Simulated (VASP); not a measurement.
# Hf2Ge3 (Pm-3m) in VASP: single point with PBE

Aim: the single point of Hf2Ge3 with PBE.

Program: VASP 6.6.1. These are calculated values, not measurements. Logs are shortened: lines on timing, memory, paths and dates and some standing lists are left out, and cuts for length are marked.

## Step 1: The cell of the first run

The structure is cubic, space group Pm-3m (No. 221). Conventional cell: a = 5.009 Å, b = 5.009 Å, c = 5.009 Å, α = 90.00°, β = 90.00°, γ = 90.00°. Within 3.3 Å of Hf (site symmetry m-3m) lie 6 Ge at 2.50 Å. Hf (site symmetry m-3m) has 12 Ge at 3.54 Å and 8 Hf at 4.34 Å within 4.7 Å. Ge (site symmetry 4/mmm) has 2 Hf at 2.50 Å within 3.3 Å.

The cell was generated, and may not be a known phase.

## Step 2: Single point, PBE

Contents of INCAR:

```
PREC = Accurate ; ENCUT = 500
EDIFF = 1E-6 ; ISMEAR = 0
SIGMA = 0.2 ; LREAL = False
LASPH = True ; NELM = 120
ALGO = Normal ; ISIF = 2
LWAVE = False ; LCHARG = False
GGA = PE ; NBANDS = 39
GGA_COMPAT = False
```

Contents of KPOINTS:

```
regular mesh
0
Gamma
  4 4 4
```

Contents of POSCAR:

```
Hf2Ge3
1.0
    5.0087002690      0.0000000000      0.0000000000
    0.0000000000      5.0087002690      0.0000000000
    0.0000000000      0.0000000000      5.0087002690
Hf Ge
2 3
Direct
    0.5000000000      0.5000000000      0.5000000000
    0.0000000000      0.0000000000      0.0000000000
    0.0000000000      0.5000000000      0.5000000000
    0.5000000000      0.0000000000      0.5000000000
    0.5000000000      0.5000000000      0.0000000000
```

Potentials or basis: VASP PAW PBE potentials, release 64 (Hf_pv, Ge_d).

On the command line:

```bash
$ cat potpaw_PBE.64/Hf_pv/POTCAR potpaw_PBE.64/Ge_d/POTCAR > POTCAR
$ mpirun -np 1 vasp_std > vasp.out
```

OUTCAR:

```text
PREC = Accurate
   ENCUT = 500
   EDIFF = 1E-6
   ISMEAR = 0
   LREAL = False
   LASPH = True
   NELM = 120
   ISIF = 2
   GGA = PE

 ion  position               nearest neighbor table
   1  0.500  0.500  0.500-   3 2.50   4 2.50   5 2.50   5 2.50   4 2.50   3 2.50
   2  0.000  0.000  0.000-
   3  0.000  0.500  0.500-   1 2.50   1 2.50
   4  0.500  0.000  0.500-   1 2.50   1 2.50
   5  0.500  0.500  0.000-   1 2.50   1 2.50

  LATTYP: Found a simple cubic cell.
 ALAT       =     5.0087002690

  Lattice vectors:

 A1 = (   5.0087002690,   0.0000000000,   0.0000000000)
 A2 = (   0.0000000000,   5.0087002690,   0.0000000000)
 A3 = (   0.0000000000,   0.0000000000,   5.0087002690)

Analysis of symmetry for initial positions (statically):
=====================================================================
 Subroutine PRICEL returns:
 Original cell was already a primitive cell.

 Routine SETGRP: Setting up the symmetry group for a
 simple cubic supercell.

 Subroutine GETGRP returns: Found 48 space group operations
 (whereof 48 operations were pure point group operations)
 out of a pool of 48 trial point group operations.

The static configuration has the point symmetry O_h .

Analysis of symmetry for dynamics (positions and initial velocities):
=====================================================================
 Subroutine PRICEL returns:
 Original cell was already a primitive cell.

 Routine SETGRP: Setting up the symmetry group for a
 simple cubic supercell.

 Subroutine GETGRP returns: Found 48 space group operations
 (whereof 48 operations were pure point group operations)
 out of a pool of 48 trial point group operations.

The dynamic configuration has the point symmetry O_h .

 Subroutine INISYM returns: Found 48 space group operations
 (whereof 48 operations are pure point group operations),
 and found     1 'primitive' translations

----------------------------------------------------------------------------------------

                                     Primitive cell

  volume of cell :     125.6537

  direct lattice vectors                    reciprocal lattice vectors
     5.008700269  0.000000000  0.000000000     0.199652594  0.000000000  0.000000000
     0.000000000  5.008700269  0.000000000     0.000000000  0.199652594  0.000000000
     0.000000000  0.000000000  5.008700269     0.000000000  0.000000000  0.199652594

  length of vectors
     5.008700269  5.008700269  5.008700269     0.199652594  0.199652594  0.199652594

  position of ions in fractional coordinates (direct lattice)
     0.500000000  0.500000000  0.500000000
     0.000000000  0.000000000  0.000000000
     0.000000000  0.500000000  0.500000000
     0.500000000  0.000000000  0.500000000
     0.500000000  0.500000000  0.000000000

  ion indices of the primitive-cell ions
   primitive index   ion index
                 1           1
                 2           2
                 3           3
                 4           4
                 5           5

----------------------------------------------------------------------------------------

 KPOINTS: regular mesh

Automatic generation of k-mesh.
 Grid dimensions read from file:
 generate k-points for:    4    4    4

 Generating k-lattice:

  Cartesian coordinates                     Fractional coordinates (reciprocal lattice)
     0.049913148  0.000000000  0.000000000     0.250000000  0.000000000  0.000000000
     0.000000000  0.049913148  0.000000000     0.000000000  0.250000000  0.000000000
     0.000000000  0.000000000  0.049913148     0.000000000  0.000000000  0.250000000

  Length of vectors
     0.049913148  0.049913148  0.049913148

  Shift w.r.t. Gamma in fractional coordinates (k-lattice)
     0.000000000  0.000000000  0.000000000

 Subroutine IBZKPT returns following result:
 ===========================================

 Found     10 irreducible k-points:

 Following reciprocal coordinates:
            Coordinates               Weight
  0.000000  0.000000  0.000000      1.000000
  0.250000  0.000000  0.000000      6.000000
  0.500000  0.000000  0.000000      3.000000
  0.250000  0.250000  0.000000     12.000000
  0.500000  0.250000  0.000000     12.000000
  0.500000  0.500000  0.000000      3.000000
  0.250000  0.250000  0.250000      8.000000
  0.500000  0.250000  0.250000     12.000000
  0.500000  0.500000  0.250000      6.000000
  0.500000  0.500000  0.500000      1.000000
   k-points           NKPTS =     10   k-points in BZ     NKDIM =     10   number of bands    NBANDS=     39
   number of dos      NEDOS =    301   number of ions     NIONS =      5
   total plane-waves  NPLWV =  64000
   dimension x,y,z NGX =    40 NGY =   40 NGZ =   40
   dimension x,y,z NGXF=    80 NGYF=   80 NGZF=   80
   ions per type =               2   3
   NGX,Y,Z   is equivalent  to a cutoff of  13.28, 13.28, 13.28 a.u.
   NGXF,Y,Z  is equivalent  to a cutoff of  26.55, 26.55, 26.55 a.u.
 SYSTEM =  unknown system
   PREC   = accura    normal or accurate (medium, high low for compatibility)
   ISTART =      0    job   : 0-new  1-cont  2-samecut
   ICHARG =      2    charge: 1-file 2-atom 10-const
   ISPIN  =      1    spin polarized calculation?
   LNONCOLLINEAR =      F non collinear calculations
   LSORBIT =      F    spin-orbit coupling
   LASPH  =      T    aspherical Exc in radial PAW
   ENCUT  =  500.0 eV  36.75 Ry    6.06 a.u.   9.13  9.13  9.13*2*pi/ulx,y,z
   NELM   =    120;   NELMIN=  2; NELMDL= -5     # of ELM steps
   EDIFF  = 0.1E-05   stopping-criterion for ELM
   LREAL  =      F    real-space projection
   EDIFFG = 0.1E-04   stopping-criterion for IOM
   NSW    =      0    number of steps for IOM
   IBRION =     -1    ionic relax: 0-MD 1-quasi-New 2-CG
   NFREE  =      0    steps in history (QN), initial steepest desc. (CG)
   ISIF   =      2    stress and relaxation
   ISYM   =      2    0-nonsym 1-usesym 2-fastsym
   POTIM  = 0.5000    time-step for ionic-motion
   TEBEG  =    0.0;   TEEND  =   0.0 temperature during run
   PSTRESS=    0.0 pullay stress
   NELECT =      62.0000    total number of electrons
   NUPDOWN=      -1.0000    fix difference up-down
   EMIN   =  10.00;   EMAX   =-10.00  energy-range for DOS
   EFERMI =   0.00;   METHOD = LEGACY
   ISMEAR =     0;   SIGMA  =   0.20  broadening in eV -4-tet -1-fermi 0-gaus
   EFERMI_NEDOS =   21; number of points for ismear=-14 and -15
   IALGO  =     38    algorithm
   IMIX   =      4    mixing-type and parameters
     AMIX     =   0.40;   BMIX     =  1.00
     AMIX_MAG =   1.60;   BMIX_MAG =  1.00
  volume/ion in A,a.u.               =      25.13       169.59
  Fermi-wavevector in a.u.,A,eV,Ry     =   1.293641  2.444627 22.769436  1.673506
  Thomas-Fermi vector in A             =   2.425274
   LORBIT       =      0    0 simple, 1 ext, 2 COOP (PROOUT), +10 PAW based schemes
   GGA     = PE    functional components
   LHFCALC =     F    Hartree Fock is set to
   AEXX    =    0.0000 exact exchange contribution
   IVDW    =     0    specifies the selected vdW correction
   LEPSILON=     F    determine dielectric tensor
   LRPA    =     F    only Hartree local field effects (RPA)
 non-spin polarized calculation
 Gauss-broadening in eV      SIGMA  =   0.20
  energy-cutoff  :      500.00
  volume of cell :      125.65
 maximum number of plane-waves:      3218
 NGX is ok and might be reduce to    40

 number of electron      61.9999959 magnetization

 Free energy of the ion-electron system (eV)
  ---------------------------------------------------
  ext. energy  EPLUGINS =         0.00000000
  ---------------------------------------------------
  free energy    TOTEN  =       -29.92174143 eV

  energy without entropy =      -29.80488304  energy(sigma->0) =      -29.86331224

 E-fermi :   4.2597     XC(G=0): -10.1191

 val. band max:        4.2098739877   @ k =   0.2500   0.0000   0.0000
 cond. band min:       4.2825847667   @ k =   0.0000   0.0000   0.0000
 fundamental gap:      0.0727107790
 Fermi energy:         4.2596703631

 k-point     1 :       0.0000    0.0000    0.0000
  band No.  band energies     occupation
      1     -28.6692      2.00000
      2     -28.6692      2.00000
      3     -28.6692      2.00000
      4     -26.1011      2.00000
      5     -26.1011      2.00000
      6     -26.1011      2.00000
[... 31 lines left out ...]
     38       5.8255      0.00000
     39       5.8255      0.00000

 k-point     2 :       0.2500    0.0000    0.0000
  band No.  band energies     occupation
      1     -28.6700      2.00000
      2     -28.6692      2.00000
      3     -28.6692      2.00000
      4     -26.1231      2.00000
      5     -26.1018      2.00000
      6     -26.1018      2.00000
[... 31 lines left out ...]
     38       6.5639      0.00000
     39       6.5644      0.00000

 k-point     3 :       0.5000    0.0000    0.0000
  band No.  band energies     occupation
      1     -28.6707      2.00000
      2     -28.6692      2.00000
      3     -28.6692      2.00000
      4     -26.1448      2.00000
      5     -26.1025      2.00000
      6     -26.1025      2.00000
[... 31 lines left out ...]
     38       7.3726      0.00000
     39       7.6175      0.00000

 k-point     4 :       0.2500    0.2500    0.0000
  band No.  band energies     occupation
      1     -28.6699      2.00000
      2     -28.6699      2.00000
      3     -28.6692      2.00000
      4     -26.1237      2.00000
      5     -26.1237      2.00000
      6     -26.1025      2.00000
[... 31 lines left out ...]
     38       6.6657      0.00000
     39       7.3327      0.00000
[... 166 lines left out ...]
     38       6.8893      0.00000
     39       7.0035      0.00000

 k-point     9 :       0.5000    0.5000    0.2500
  band No.  band energies     occupation
      1     -28.6705      2.00000
      2     -28.6705      2.00000
      3     -28.6697      2.00000
      4     -26.1467      2.00000
      5     -26.1467      2.00000
      6     -26.1257      2.00000
[... 31 lines left out ...]
     38       6.5234      0.00000
     39       7.8903      0.00000

 k-point    10 :       0.5000    0.5000    0.5000
  band No.  band energies     occupation
      1     -28.6704      2.00000
      2     -28.6704      2.00000
      3     -28.6704      2.00000
      4     -26.1474      2.00000
      5     -26.1474      2.00000
      6     -26.1474      2.00000
[... 31 lines left out ...]
     38       7.7025      0.00000
     39       7.7030      0.00000

------------------------ aborting loop because EDIFF is reached ----------------------------------------

  FORCE on cell =-STRESS in cart. coord.  units (eV):
  Direction    XX          YY          ZZ          XY          YZ          ZX
  --------------------------------------------------------------------------------------
  -------------------------------------------------------------------------------------
  Total        0.5676819      0.5676819      0.5676819      0.0000000      0.0000000     -0.0000000
  in kB        7.2383654      7.2383654      7.2383654      0.0000000      0.0000000     -0.0000000
  external PRESSURE =       7.2383654 kB  Pullay stress =       0.0000000 kB

 VOLUME and BASIS-vectors are now :
 -----------------------------------------------------------------------------
  energy-cutoff  :      500.00
  volume of cell :      125.65
      direct lattice vectors                 reciprocal lattice vectors
     5.008700269  0.000000000  0.000000000     0.199652594  0.000000000  0.000000000
     0.000000000  5.008700269  0.000000000     0.000000000  0.199652594  0.000000000
     0.000000000  0.000000000  5.008700269     0.000000000  0.000000000  0.199652594

 POSITION                                       TOTAL-FORCE (eV/Angst)
 -----------------------------------------------------------------------------------
      2.50435      2.50435      2.50435         0.000000      0.000000      0.000000
      0.00000      0.00000      0.00000         0.000000      0.000000      0.000000
      0.00000      2.50435      2.50435         0.000000      0.000000      0.000000
      2.50435      0.00000      2.50435         0.000000      0.000000      0.000000
      2.50435      2.50435      0.00000         0.000000      0.000000      0.000000
 -----------------------------------------------------------------------------------
    total drift:                               -0.000000     -0.000000     -0.000000

  FREE ENERGIE OF THE ION-ELECTRON SYSTEM (eV)
  ---------------------------------------------------
  free  energy   TOTEN  =       -29.9217414298 eV

  energy  without entropy=      -29.8048830406  energy(sigma->0) =      -29.86331224
```

It took 72 s on 1 thread of Intel Xeon 8481C, shared host; peak memory 0.25 GiB.

What came out:

| Item | Value |
| --- | --- |
| Free energy | -29.9217 eV |
| Pressure | 0.7 GPa |
| Band gap on the k mesh | zero (bands 31 and 32 overlap by 0.36 eV) |

Caveat: spin-orbit coupling is left out, which moves the levels of the heavy elements.

The gap in the log of VASP goes by the Fermi energy; the results here count the filled bands.